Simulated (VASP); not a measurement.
# LiSnAs (P1) in VASP: single point with PBE

Aim: the single point of LiSnAs with PBE.

Everything below comes from runs of VASP 6.6.1. Logs are shortened: lines on timing, memory, paths and dates and some standing lists are left out, and cuts for length are marked.

### 1 The cell of the first run

The typed cell holds 3 atoms: a = 4.444 Å, b = 4.459 Å, c = 4.423 Å, α = 59.67°, β = 60.26°, γ = 59.43°.

### 2 Single point, PBE, non-collinear spin, zero start, spin-orbit coupling

Contents of INCAR:

```
SYSTEM = LiSnAs
  PREC = Accurate
  ENCUT = 520
  EDIFF = 1E-6
  ISMEAR = 1
  SIGMA = 0.0617
  LREAL = .FALSE.
  LASPH = .TRUE.
  NELM = 150
  ALGO = Normal
  ISIF = 2
  LWAVE = .FALSE.
  LCHARG = .FALSE.
  MAGMOM = 0 0 0 0 0 0 0 0 0
  LORBIT = 11
  LSORBIT = .TRUE.
  GGA_COMPAT = .FALSE.
  LORBMOM = .TRUE.
  GGA = PE
  NBANDS = 35
```

Contents of KPOINTS:

```
Automatic mesh
0
Gamma
  5 5 5
  0.5 0.5 0.5
```

Contents of POSCAR:

```
LiSnAs
1.0
    0.0066083000      3.1158855500      3.1682666800
    3.1439269700      0.0121833000      3.1626916700
    3.1441920200      3.1105765900      0.0119182500
Sn As Li
1 1 1
Direct
    0.9354180000      0.9578960000      0.0787440000
    0.7843830000      0.7642710000      0.7367060000
    0.4238710000      0.4326990000      0.6192420000
```

Potentials or basis: VASP PAW PBE potentials, release 64 (Sn_d, As, Li_sv).

Command:

```
$ cat potpaw_PBE.64/Sn_d/POTCAR potpaw_PBE.64/As/POTCAR potpaw_PBE.64/Li_sv/POTCAR > POTCAR
$ mpirun -np 1 vasp_ncl > vasp.out
```

OUTCAR:

```text
SYSTEM = LiSnAs
   PREC = Accurate
   ENCUT = 520
   EDIFF = 1E-6
   ISMEAR = 1
   LREAL = .FALSE.
   LASPH = .TRUE.
   NELM = 150
   ISIF = 2
   LORBIT = 11
   LSORBIT = .TRUE.
   GGA = PE

 ion  position               nearest neighbor table
   1  0.935  0.958  0.079-   2 2.40   2 2.53   2 2.95   3 3.02   3 3.05   3 3.10   2 3.10
   2  0.784  0.764  0.737-   3 2.36   1 2.40   3 2.48   1 2.53   1 2.95   1 3.10
   3  0.424  0.433  0.619-   2 2.36   2 2.48   1 3.02   1 3.05   1 3.10

  LATTYP: Found a triclinic cell.
 ALAT       =     7.7165807544
 B/A-ratio  =     0.5767457364
 C/A-ratio  =     0.8053187624
 COS(alpha) =     0.0024095505
 COS(beta)  =     0.4063355374
 COS(gamma) =     0.8678109971

  Lattice vectors:

 A1 = (   3.1309754200,  -3.1211945100,  -6.3246151100)
 A2 = (   3.1375837200,  -0.0053089600,  -3.1563484300)
 A3 = (  -0.0068733500,  -6.2142788400,  -0.0174932600)

Analysis of symmetry for initial positions (statically):
=====================================================================
 Subroutine PRICEL returns:
 Original cell was already a primitive cell.

 Routine SETGRP: Setting up the symmetry group for a
 triclinic supercell.

 Subroutine GETGRP returns: Found  1 space group operations
 (whereof  1 operations were pure point group operations)
 out of a pool of  2 trial point group operations.

The static configuration has the point symmetry C_1 .

Analysis of symmetry for dynamics (positions and initial velocities):
=====================================================================
 Subroutine PRICEL returns:
 Original cell was already a primitive cell.

 Routine SETGRP: Setting up the symmetry group for a
 triclinic supercell.

 Subroutine GETGRP returns: Found  1 space group operations
 (whereof  1 operations were pure point group operations)
 out of a pool of  2 trial point group operations.

The dynamic configuration has the point symmetry C_1 .

Analysis of structural, dynamic, and magnetic symmetry:
=====================================================================
 Subroutine PRICEL returns:
 Original cell was already a primitive cell.

 Routine SETGRP: Setting up the symmetry group for a
 triclinic supercell.

 Subroutine GETGRP returns: Found  1 space group operations
 (whereof  1 operations were pure point group operations)
 out of a pool of  2 trial point group operations.

The overall configuration has the point symmetry C_1 .

 Subroutine INISYM returns: Found  1 space group operations
 (whereof  1 operations are pure point group operations),
 and found     1 'primitive' translations

----------------------------------------------------------------------------------------

                                     Primitive cell

  volume of cell :      61.6654

  direct lattice vectors                    reciprocal lattice vectors
     0.006608300  3.115885550  3.168266680    -0.159532706  0.160651491  0.157967315
     3.143926970  0.012183300  3.162691670     0.159214064 -0.161542108  0.158539238
     3.144192020  3.110576590  0.011918250     0.159181388  0.161190841 -0.158857881

  length of vectors
     4.443725935  4.459489189  4.422869230     0.276067489  0.276730303  0.276689407

  position of ions in fractional coordinates (direct lattice)
     0.935418000  0.957896000  0.078744000
     0.784383000  0.764271000  0.736706000
     0.423871000  0.432699000  0.619242000

  ion indices of the primitive-cell ions
   primitive index   ion index
                 1           1
                 2           2
                 3           3

----------------------------------------------------------------------------------------

 KPOINTS: Automatic mesh

Automatic generation of k-mesh.
 Grid dimensions read from file:
 generate k-points for:    5    5    5

 Generating k-lattice:

  Cartesian coordinates                     Fractional coordinates (reciprocal lattice)
    -0.031906541  0.032130298  0.031593463     0.200000000  0.000000000  0.000000000
     0.031842813 -0.032308422  0.031707848     0.000000000  0.200000000  0.000000000
     0.031836278  0.032238168 -0.031771576    -0.000000000 -0.000000000  0.200000000

[... 102 lines left out ...]
  ext. energy  EPLUGINS =         0.00000000
  ---------------------------------------------------
  free energy    TOTEN  =        -9.99767555 eV

  energy without entropy =       -9.99773168  energy(sigma->0) =       -9.99769426

 E-fermi :   6.1882     XC(G=0):  -9.5701

 val. band max:        6.1666208027   @ k =  -0.3000  -0.3000   0.5000
 cond. band min:       6.2219107853   @ k =   0.1000  -0.1000   0.1000
 fundamental gap:      0.0552899827
 Fermi energy:         6.1882392088

 k-point     1 :       0.1000    0.1000    0.1000
  band No.  band energies     occupation
      1     -40.6598      1.00000
      2     -40.6598      1.00000
      3     -16.3460      1.00000
      4     -16.3409      1.00000
      5     -16.2901      1.00000
      6     -16.2897      1.00000
[... 877 lines left out ...]
     33      13.5782      0.00000
     34      13.6783      0.00000

 [... further k-points ...]

 [bands above 34 left out]

------------------------ aborting loop because EDIFF is reached ----------------------------------------

  FORCE on cell =-STRESS in cart. coord.  units (eV):
  Direction    XX          YY          ZZ          XY          YZ          ZX
  --------------------------------------------------------------------------------------
  -------------------------------------------------------------------------------------
  Total        7.1455158      7.1678589      4.7085523      3.7290911     -0.2796169     -0.1657461
  in kB      185.6532480    186.2337633    122.3365890     96.8884407     -7.2649471     -4.3063792
  external PRESSURE =     164.7412001 kB  Pullay stress =       0.0000000 kB

 VOLUME and BASIS-vectors are now :
 -----------------------------------------------------------------------------
  energy-cutoff  :      520.00
  volume of cell :       61.67
      direct lattice vectors                 reciprocal lattice vectors
     0.006608300  3.115885550  3.168266680    -0.159532706  0.160651491  0.157967315
     3.143926970  0.012183300  3.162691670     0.159214064 -0.161542108  0.158539238
     3.144192020  3.110576590  0.011918250     0.159181388  0.161190841 -0.158857881

 POSITION                                       TOTAL-FORCE (eV/Angst)
 -----------------------------------------------------------------------------------
      3.26532      3.17127      5.99412        -0.859082     -0.927527      1.703964
      4.72434      4.74494      4.91107         1.034555      0.694058     -2.248879
      3.31019      3.25220      2.71881        -0.175473      0.233469      0.544915
 -----------------------------------------------------------------------------------
    total drift:                                0.000061      0.000104     -0.000170

  FREE ENERGIE OF THE ION-ELECTRON SYSTEM (eV)
  ---------------------------------------------------
  free  energy   TOTEN  =        -9.9976755476 eV

  energy  without entropy=       -9.9977316830  energy(sigma->0) =       -9.99769426

 orbital moment (x)

 # of ion     p       d       tot
 ----------------------------------------
  1         0.000   0.000   0.000
  2        -0.000  -0.000  -0.000
  3         0.000   0.000   0.000
 ----------------------------------------
            0.000   0.000   0.000

 orbital moment (y)

 # of ion     p       d       tot
 ----------------------------------------
  1         0.000   0.000   0.000
  2         0.000   0.000   0.000
  3         0.000   0.000   0.000
 ----------------------------------------
            0.000   0.000   0.000

 orbital moment (z)

 # of ion     p       d       tot
 ----------------------------------------
  1         0.000  -0.000  -0.000
  2        -0.000   0.000  -0.000
  3        -0.000   0.000  -0.000
 ----------------------------------------
            0.000  -0.000  -0.000

 Spin-Orbit-Coupling matrix elements

 Ion:    1  E_soc:     -0.1086559
 l=   1
     0.0000000    -0.0121064    -0.0117515
    -0.0121064     0.0000000    -0.0119012
    -0.0117515    -0.0119012     0.0000000
 l=   2
     0.0000000    -0.0012309     0.0000000    -0.0012280    -0.0049356
    -0.0012309     0.0000000    -0.0037266    -0.0012283    -0.0012478
     0.0000000    -0.0037266     0.0000000    -0.0037239     0.0000000
    -0.0012280    -0.0012283    -0.0037239     0.0000000    -0.0012479
    -0.0049356    -0.0012478     0.0000000    -0.0012479     0.0000000
 l=   3
     0.0000000     0.0000000     0.0000000     0.0000000     0.0000000     0.0000000     0.0000000
     0.0000000     0.0000000     0.0000000     0.0000000     0.0000000     0.0000000     0.0000000
     0.0000000     0.0000000     0.0000000     0.0000000     0.0000000     0.0000000     0.0000000
     0.0000000     0.0000000     0.0000000     0.0000000     0.0000000     0.0000000     0.0000000
[... 29 lines left out ...]
 l=   2
     0.0000000     0.0000000     0.0000000     0.0000000     0.0000000
     0.0000000     0.0000000     0.0000000     0.0000000     0.0000000
     0.0000000     0.0000000     0.0000000     0.0000000     0.0000000
     0.0000000     0.0000000     0.0000000     0.0000000     0.0000000
     0.0000000     0.0000000     0.0000000     0.0000000     0.0000000
 l=   3
     0.0000000     0.0000000     0.0000000     0.0000000     0.0000000     0.0000000     0.0000000
     0.0000000     0.0000000     0.0000000     0.0000000     0.0000000     0.0000000     0.0000000
     0.0000000     0.0000000     0.0000000     0.0000000     0.0000000     0.0000000     0.0000000
     0.0000000     0.0000000     0.0000000     0.0000000     0.0000000     0.0000000     0.0000000
     0.0000000     0.0000000     0.0000000     0.0000000     0.0000000     0.0000000     0.0000000
     0.0000000     0.0000000     0.0000000     0.0000000     0.0000000     0.0000000     0.0000000
     0.0000000     0.0000000     0.0000000     0.0000000     0.0000000     0.0000000     0.0000000

 total charge

# of ion       s       p       d       tot
------------------------------------------
    1        1.285   1.088  10.033  12.406
    2        1.290   1.557   0.047   2.894
    3        2.028   0.066   0.000   2.094
--------------------------------------------------
tot          4.603   2.712  10.080  17.394

 magnetization (x)

# of ion       s       p       d       tot
------------------------------------------
    1       -0.000  -0.000   0.000  -0.000
    2       -0.000   0.000  -0.000   0.000
    3        0.000  -0.000   0.000  -0.000
--------------------------------------------------
tot         -0.000  -0.000   0.000  -0.000

 magnetization (y)

# of ion       s       p       d       tot
------------------------------------------
    1        0.000  -0.000  -0.000  -0.000
    2        0.000   0.000   0.000   0.000
    3       -0.000  -0.000   0.000  -0.000
--------------------------------------------------
tot          0.000   0.000  -0.000   0.000

 magnetization (z)

# of ion       s       p       d       tot
------------------------------------------
    1       -0.000   0.000  -0.000  -0.000
    2        0.000   0.000  -0.000   0.000
    3       -0.000  -0.000   0.000  -0.000
--------------------------------------------------
tot          0.000   0.000  -0.000   0.000
```

Run time: 7.2 min. Hardware: 1 thread of Intel Xeon Platinum 8488C (Sapphire Rapids), shared host; peak memory 0.65 GiB.

What came out:

| Property | Result |
| --- | --- |
| Free energy | -9.9977 eV |
| Largest force | 2.571 eV/Å |
| Net moment | 0.00 μB per cell |
| Valence electrons inside the program's atomic spheres | Sn 12.41; As 2.89; Li 2.09 |

Forces on the atoms (eV/Å):
```
Sn  -0.859 -0.928  1.704
As   1.035  0.694 -2.249
Li  -0.175  0.233  0.545
```

Moments on the atoms (μB; x, y, z):
```
Sn  0.00 0.00 0.00
As  0.00 0.00 0.00
Li  0.00 0.00 0.00
```

Caveat: the cutoff is under 1.25 times the usual one of these potentials, so pressure, stress and relaxed cells hold a basis-set (Pulay) error; forces of over 1 eV/Å act on the atoms, so gaps and moduli don't describe the material at rest.
